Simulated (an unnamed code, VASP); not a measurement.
**Rh: VASP beside the unnamed code**

```
Rh
1.0
     2.53184   -1.67335    0.00000
     2.53184    1.67335    0.00000
     0.00000    0.00000    6.82603
Rh
4
Direct
  0.85000 0.15000 0.11700
  0.65000 0.35000 0.61700
  0.15000 0.85000 0.88300
  0.35000 0.65000 0.38300
```

Alike in both runs: task relaxation of cell and atoms; functional PBE; k mesh 6 × 6 × 4; occupations gaussian, width 0.1 eV; no spin polarisation.

|  | VASP | unnamed code |
| --- | --- | --- |
| version | VASP 6.6.1 | unnamed code |
| potentials or method | VASP PAW PBE potentials, release 64 (Rh_pv) | scalar-relativistic, plane waves, PAW |
| plane-wave cutoff (eV) | 600 | 420 |
| valence electrons in the cell | 60 | 68 |

VASP gave:

* gap on the k mesh at the Fermi level, each at its own relaxed structure (eV): none
* relaxed volume (Å³/atom): 14.07
* relaxed length of the cell vector where the two differ most in proportion (Å): 7.575

Q: Which values does the unnamed code return?

A: gap on the k mesh at the Fermi level, each at its own relaxed structure (eV): none; relaxed volume (Å³/atom): 14.05; relaxed length of the cell vector where the two differ most in proportion (Å): 7.565.

A gap of «none» marks a metal or a gap that the smearing closes. VASP's potentials hold 60 valence electrons a cell and the unnamed code's 68, so a difference there can come from the potentials and not from the codes.

The k mesh is coarse, so the values compare programs but aren't converged.
